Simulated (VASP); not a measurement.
# SiO2 (P3_121) in VASP: single point with PBE

Aim: the single point of SiO2 with PBE.

All numbers are computed with VASP 6.6.1; they aren't measurements. Logs are shortened: lines on timing, memory, paths and dates and some standing lists are left out, and cuts for length are marked.

### 1 The cell of the first run

The structure is trigonal, space group P3_121 (No. 152). The conventional cell has a = 5.022 Å, b = 5.022 Å, c = 5.510 Å, α = 90.00°, β = 90.00°, γ = 120.00°. Within 2.2 Å of Si (site symmetry 2) lie 4 O at 1.63 Å. Within 2.2 Å of O (site symmetry 1) lie 2 Si at 1.63 Å.

### 2 Single point, PBE

File INCAR:

```
PREC     = Accurate       # precision mode
ENCUT    = 600            # plane-wave cutoff, eV
EDIFF    = 1E-6           # SCF threshold, eV
ISMEAR   = 0              # smearing method
SIGMA    = 0.02           # smearing width, eV
LREAL    = False          # projectors in reciprocal space
LASPH    = True           # aspherical terms in the spheres
NELM     = 120            # most SCF steps
ALGO     = Normal         # electronic algorithm
ISIF     = 2              # what is computed and relaxed
LWAVE    = False          # write WAVECAR
LCHARG   = False          # write CHGCAR
GGA      = PE             # functional
NBANDS   = 34             # bands
GGA_COMPAT= False
```

File KPOINTS:

```
Automatic mesh
0
Gamma
  6 6 4
```

File POSCAR:

```
SiO2
1.0
    5.0221404061      0.0000000000      0.0000000000
   -2.5110702031      4.3493011731      0.0000000000
    0.0000000000      0.0000000000      5.5103168121
Si O
3 6
Direct
    0.5232687313      0.0000000000      0.3333333333
    0.0000000000      0.5232687313      0.6666666667
    0.4767312687      0.4767312687      0.0000000000
    0.1591591691      0.4145335305      0.8717768203
    0.5854664695      0.7446256386      0.2051101536
    0.2553743614      0.8408408309      0.5384434870
    0.4145335305      0.1591591691      0.1282231797
    0.7446256386      0.5854664695      0.7948898464
    0.8408408309      0.2553743614      0.4615565130
```

Potentials or basis: VASP PAW PBE potentials, release 64 (Si, O).

Run with:

```
$ cat potpaw_PBE.64/Si/POTCAR potpaw_PBE.64/O/POTCAR > POTCAR
$ mpirun -np 1 vasp_std > vasp.out
```

OUTCAR:

```text
PREC = Accurate
   ENCUT = 600
   EDIFF = 1E-6
   ISMEAR = 0
   LREAL = False
   LASPH = True
   NELM = 120
   ISIF = 2
   GGA = PE

 ion  position               nearest neighbor table
   1  0.523  0.000  0.333-   9 1.63   5 1.63   7 1.63   6 1.63   3 3.12   3 3.12   2 3.12   2 3.12

   2  0.000  0.523  0.667-   8 1.63   6 1.63   4 1.63   9 1.63   3 3.12   3 3.12   1 3.12   1 3.12

   3  0.477  0.477  0.000-   4 1.63   7 1.63   8 1.63   5 1.63   2 3.12   2 3.12   1 3.12   1 3.12

   4  0.159  0.415  0.872-   3 1.63   2 1.63
   5  0.585  0.745  0.205-   1 1.63   3 1.63
   6  0.255  0.841  0.538-   2 1.63   1 1.63
   7  0.415  0.159  0.128-   3 1.63   1 1.63
   8  0.745  0.585  0.795-   2 1.63   3 1.63
   9  0.841  0.255  0.462-   1 1.63   2 1.63

  LATTYP: Found a hexagonal cell.
 ALAT       =     5.0221404061
 C/A-ratio  =     1.0972048502

  Lattice vectors:

 A1 = (   5.0221404061,   0.0000000000,   0.0000000000)
 A2 = (  -2.5110702031,   4.3493011731,   0.0000000000)
 A3 = (   0.0000000000,   0.0000000000,   5.5103168121)

Analysis of symmetry for initial positions (statically):
=====================================================================
 Subroutine PRICEL returns:
 Original cell was already a primitive cell.

 Routine SETGRP: Setting up the symmetry group for a
 hexagonal supercell.

 Subroutine GETGRP returns: Found  6 space group operations
 (whereof  2 operations were pure point group operations)
 out of a pool of 24 trial point group operations.

The static configuration has the point symmetry C_2 .
 The point group associated with its full space group is D_3 .

Analysis of symmetry for dynamics (positions and initial velocities):
=====================================================================
 Subroutine PRICEL returns:
 Original cell was already a primitive cell.

 Routine SETGRP: Setting up the symmetry group for a
 hexagonal supercell.

 Subroutine GETGRP returns: Found  6 space group operations
 (whereof  2 operations were pure point group operations)
 out of a pool of 24 trial point group operations.

The dynamic configuration has the point symmetry C_2 .
 The point group associated with its full space group is D_3 .

 Subroutine INISYM returns: Found  6 space group operations
 (whereof  2 operations are pure point group operations),
 and found     1 'primitive' translations

----------------------------------------------------------------------------------------

                                     Primitive cell

  volume of cell :     120.3608

  direct lattice vectors                    reciprocal lattice vectors
     5.022140406  0.000000000  0.000000000     0.199118288  0.114960997  0.000000000
    -2.511070203  4.349301173  0.000000000     0.000000000  0.229921994  0.000000000
     0.000000000  0.000000000  5.510316812     0.000000000  0.000000000  0.181477769

  length of vectors
     5.022140406  5.022140406  5.510316812     0.229921994  0.229921994  0.181477769

  position of ions in fractional coordinates (direct lattice)
     0.523268731  0.000000000  0.333333333
     0.000000000  0.523268731  0.666666667
     0.476731269  0.476731269  0.000000000
     0.159159169  0.414533531  0.871776820
     0.585466469  0.744625639  0.205110154
     0.255374361  0.840840831  0.538443487
     0.414533531  0.159159169  0.128223180
     0.744625639  0.585466469  0.794889846
     0.840840831  0.255374361  0.461556513

  ion indices of the primitive-cell ions
   primitive index   ion index
                 1           1
                 2           2
                 3           3
                 4           4
                 5           5
                 6           6
                 7           7
                 8           8
                 9           9

----------------------------------------------------------------------------------------

 KPOINTS: Automatic mesh

Automatic generation of k-mesh.
 Grid dimensions read from file:
 generate k-points for:    6    6    4

 Generating k-lattice:

  Cartesian coordinates                     Fractional coordinates (reciprocal lattice)
     0.033186381  0.019160166  0.000000000     0.166666667 -0.000000000  0.000000000
     0.000000000  0.038320332  0.000000000     0.000000000  0.166666667  0.000000000
     0.000000000  0.000000000  0.045369442     0.000000000  0.000000000  0.250000000

  Length of vectors
     0.038320332  0.038320332  0.045369442

  Shift w.r.t. Gamma in fractional coordinates (k-lattice)
     0.000000000  0.000000000  0.000000000

 Subroutine IBZKPT returns following result:
 ===========================================

 Found     24 irreducible k-points:

 Following reciprocal coordinates:
            Coordinates               Weight
  0.000000  0.000000  0.000000      1.000000
  0.166667  0.000000  0.000000      6.000000
  0.333333  0.000000  0.000000      6.000000
  0.500000  0.000000  0.000000      3.000000
  0.166667  0.166667  0.000000      6.000000
  0.333333  0.166667  0.000000     12.000000
[... 16 lines left out ...]
  0.333333  0.166667  0.500000     12.000000
  0.333333  0.333333  0.500000      2.000000
   k-points           NKPTS =     24   k-points in BZ     NKDIM =     24   number of bands    NBANDS=     34
   number of dos      NEDOS =    301   number of ions     NIONS =      9
   total plane-waves  NPLWV =  76800
   dimension x,y,z NGX =    40 NGY =   40 NGZ =   48
   dimension x,y,z NGXF=    80 NGYF=   80 NGZF=   96
   ions per type =               3   6
   NGX,Y,Z   is equivalent  to a cutoff of  13.24, 13.24, 14.48 a.u.
   NGXF,Y,Z  is equivalent  to a cutoff of  26.48, 26.48, 28.96 a.u.
 SYSTEM =  unknown system
   PREC   = accura    normal or accurate (medium, high low for compatibility)
   ISTART =      0    job   : 0-new  1-cont  2-samecut
   ICHARG =      2    charge: 1-file 2-atom 10-const
   ISPIN  =      1    spin polarized calculation?
   LNONCOLLINEAR =      F non collinear calculations
   LSORBIT =      F    spin-orbit coupling
   LASPH  =      T    aspherical Exc in radial PAW
   ENCUT  =  600.0 eV  44.10 Ry    6.64 a.u.  10.03 10.03 11.01*2*pi/ulx,y,z
   NELM   =    120;   NELMIN=  2; NELMDL= -5     # of ELM steps
   EDIFF  = 0.1E-05   stopping-criterion for ELM
   LREAL  =      F    real-space projection
   EDIFFG = 0.1E-04   stopping-criterion for IOM
   NSW    =      0    number of steps for IOM
   IBRION =     -1    ionic relax: 0-MD 1-quasi-New 2-CG
   NFREE  =      0    steps in history (QN), initial steepest desc. (CG)
   ISIF   =      2    stress and relaxation
   ISYM   =      2    0-nonsym 1-usesym 2-fastsym
   POTIM  = 0.5000    time-step for ionic-motion
   TEBEG  =    0.0;   TEEND  =   0.0 temperature during run
   PSTRESS=    0.0 pullay stress
   NELECT =      48.0000    total number of electrons
   NUPDOWN=      -1.0000    fix difference up-down
   EMIN   =  10.00;   EMAX   =-10.00  energy-range for DOS
   EFERMI =   0.00;   METHOD = LEGACY
   ISMEAR =     0;   SIGMA  =   0.02  broadening in eV -4-tet -1-fermi 0-gaus
   EFERMI_NEDOS =   21; number of points for ismear=-14 and -15
   IALGO  =     38    algorithm
   IMIX   =      4    mixing-type and parameters
     AMIX     =   0.40;   BMIX     =  1.00
     AMIX_MAG =   1.60;   BMIX_MAG =  1.00
  volume/ion in A,a.u.               =      13.37        90.25
  Fermi-wavevector in a.u.,A,eV,Ry     =   1.205018  2.277154 19.756597  1.452069
  Thomas-Fermi vector in A             =   2.340727
   LORBIT       =      0    0 simple, 1 ext, 2 COOP (PROOUT), +10 PAW based schemes
   GGA     = PE    functional components
   LHFCALC =     F    Hartree Fock is set to
   AEXX    =    0.0000 exact exchange contribution
   IVDW    =     0    specifies the selected vdW correction
   LEPSILON=     F    determine dielectric tensor
   LRPA    =     F    only Hartree local field effects (RPA)
 non-spin polarized calculation
 Gauss-broadening in eV      SIGMA  =   0.02
  energy-cutoff  :      600.00
  volume of cell :      120.36
 maximum number of plane-waves:      4044
   NGX = 21   NGY = 21   NGZ = 23

 number of electron      47.9999999 magnetization

 Free energy of the ion-electron system (eV)
  ---------------------------------------------------
  ext. energy  EPLUGINS =         0.00000000
  ---------------------------------------------------
  free energy    TOTEN  =       -71.16866898 eV

  energy without entropy =      -71.16866898  energy(sigma->0) =      -71.16866898

 E-fermi :   0.7297     XC(G=0):  -8.8927

 val. band max:        0.6249479126   @ k =   0.3333   0.3333   0.0000
 cond. band min:       6.3070425463   @ k =   0.0000   0.0000   0.0000
 fundamental gap:      5.6820946337
 Fermi energy:         0.7297408437

 k-point     1 :       0.0000    0.0000    0.0000
  band No.  band energies     occupation
      1     -18.6177      2.00000
      2     -17.1789      2.00000
      3     -17.1789      2.00000
      4     -16.5824      2.00000
      5     -16.5450      2.00000
      6     -16.5450      2.00000
[... 26 lines left out ...]
     33      13.2398      0.00000
     34      13.2431      0.00000

 k-point     2 :       0.1667    0.0000    0.0000
  band No.  band energies     occupation
      1     -18.5424      2.00000
      2     -17.2715      2.00000
      3     -17.1704      2.00000
      4     -16.5938      2.00000
      5     -16.5577      2.00000
      6     -16.5506      2.00000
[... 26 lines left out ...]
     33      12.9013      0.00000
     34      13.1060      0.00000

 k-point     3 :       0.3333    0.0000    0.0000
  band No.  band energies     occupation
      1     -18.3401      2.00000
      2     -17.5180      2.00000
      3     -17.1525      2.00000
      4     -16.6077      2.00000
      5     -16.5775      2.00000
      6     -16.5653      2.00000
[... 26 lines left out ...]
     33      12.7190      0.00000
     34      12.8425      0.00000

 k-point     4 :       0.5000    0.0000    0.0000
  band No.  band energies     occupation
      1     -18.1656      2.00000
      2     -17.7177      2.00000
      3     -17.1431      2.00000
      4     -16.6113      2.00000
      5     -16.5854      2.00000
      6     -16.5744      2.00000
[... 26 lines left out ...]
     33      12.2555      0.00000
     34      12.8862      0.00000

 k-point     5 :       0.1667    0.1667    0.0000
  band No.  band energies     occupation
      1     -18.4012      2.00000
      2     -17.4399      2.00000
      3     -17.1636      2.00000
      4     -16.6045      2.00000
      5     -16.5761      2.00000
      6     -16.5572      2.00000
[... 621 lines left out ...]
 k-point    22 :       0.1667    0.1667    0.5000
  band No.  band energies     occupation
      1     -18.1386      2.00000
      2     -17.9562      2.00000
      3     -16.9105      2.00000
      4     -16.6031      2.00000
      5     -16.5669      2.00000
      6     -16.5634      2.00000
[... 26 lines left out ...]
     33      12.3152      0.00000
     34      12.6224      0.00000

 k-point    23 :       0.3333    0.1667    0.5000
  band No.  band energies     occupation
      1     -18.1087      2.00000
      2     -17.7123      2.00000
      3     -17.2181      2.00000
      4     -16.6245      2.00000
      5     -16.5784      2.00000
      6     -16.5756      2.00000
[... 26 lines left out ...]
     33      11.7114      0.00000
     34      12.2418      0.00000

 k-point    24 :       0.3333    0.3333    0.5000
  band No.  band energies     occupation
      1     -18.0943      2.00000
      2     -17.4739      2.00000
      3     -17.4739      2.00000
      4     -16.6313      2.00000
      5     -16.5854      2.00000
      6     -16.5854      2.00000
[... 26 lines left out ...]
     33      12.0578      0.00000
     34      12.0897      0.00000

------------------------ aborting loop because EDIFF is reached ----------------------------------------

  FORCE on cell =-STRESS in cart. coord.  units (eV):
  Direction    XX          YY          ZZ          XY          YZ          ZX
  --------------------------------------------------------------------------------------
  -------------------------------------------------------------------------------------
  Total       -0.1180770     -0.1180770     -0.0925211      0.0000000      0.0000000     -0.0000000
  in kB       -1.5717769     -1.5717769     -1.2315911      0.0000000      0.0000000     -0.0000000
  external PRESSURE =      -1.4583817 kB  Pullay stress =       0.0000000 kB

 VOLUME and BASIS-vectors are now :
 -----------------------------------------------------------------------------
  energy-cutoff  :      600.00
  volume of cell :      120.36
      direct lattice vectors                 reciprocal lattice vectors
     5.022140406  0.000000000  0.000000000     0.199118288  0.114960997  0.000000000
    -2.511070203  4.349301173  0.000000000     0.000000000  0.229921994  0.000000000
     0.000000000  0.000000000  5.510316812     0.000000000  0.000000000  0.181477769

 POSITION                                       TOTAL-FORCE (eV/Angst)
 -----------------------------------------------------------------------------------
      2.62793      0.00000      1.83677         0.011176     -0.000000     -0.000000
     -1.31396      2.27585      3.67354        -0.005588      0.009679     -0.000000
      1.19711      2.07345      0.00000        -0.005588     -0.009679     -0.000000
     -0.24160      1.80293      4.80377         0.001181      0.011071     -0.004703
      1.07049      3.23860      1.13022        -0.010178     -0.004513     -0.004703
     -0.82888      3.65707      2.96699         0.008997     -0.006558     -0.004703
      1.68219      0.69223      0.70655         0.008997      0.006558      0.004703
      2.26947      2.54637      4.38009         0.001181     -0.011071      0.004703
      3.58156      1.11070      2.54332        -0.010178      0.004513      0.004703
 -----------------------------------------------------------------------------------
    total drift:                                0.000002      0.000002     -0.000000

  FREE ENERGIE OF THE ION-ELECTRON SYSTEM (eV)
  ---------------------------------------------------
  free  energy   TOTEN  =       -71.1686689791 eV

  energy  without entropy=      -71.1686689791  energy(sigma->0) =      -71.16866898
```

Run time: 2.9 min. Hardware: 1 thread of Intel Xeon 8481C, shared host; peak memory 0.29 GiB.

What came out:

```yaml
Free_energy: -71.1687 eV
Pressure: -0.1 GPa
Largest_force: 0.012 eV/Å
Band_gap_on_the_k_mesh: 5.68 eV (least direct gap 6.02 eV)
```

Forces on the atoms (eV/Å):
```
Si   0.011  0.000  0.000
Si  -0.006  0.010  0.000
Si  -0.006 -0.010  0.000
O    0.001  0.011 -0.005
O   -0.010 -0.005 -0.005
O    0.009 -0.007 -0.005
O    0.009  0.007  0.005
O    0.001 -0.011  0.005
O   -0.010  0.005  0.005
```

Levels at points of the mesh, in eV from the valence-band top:
| k point | band 22 | band 23 | band 24 | band 25 | band 26 | band 27 |
| --- | --- | --- | --- | --- | --- | --- |
| (0.00, 0.00, 0.00) | -0.49 | -0.33 | -0.33 | 5.68 | 9.07 | 9.07 |
| (0.50, 0.00, 0.00) | -0.80 | -0.26 | -0.01 | 7.83 | 8.62 | 9.44 |
| (0.00, 0.00, 0.50) | -0.12 | -0.12 | -0.12 | 7.58 | 7.58 | 8.77 |
| (0.50, 0.00, 0.50) | -0.76 | -0.60 | -0.21 | 8.39 | 8.95 | 9.40 |
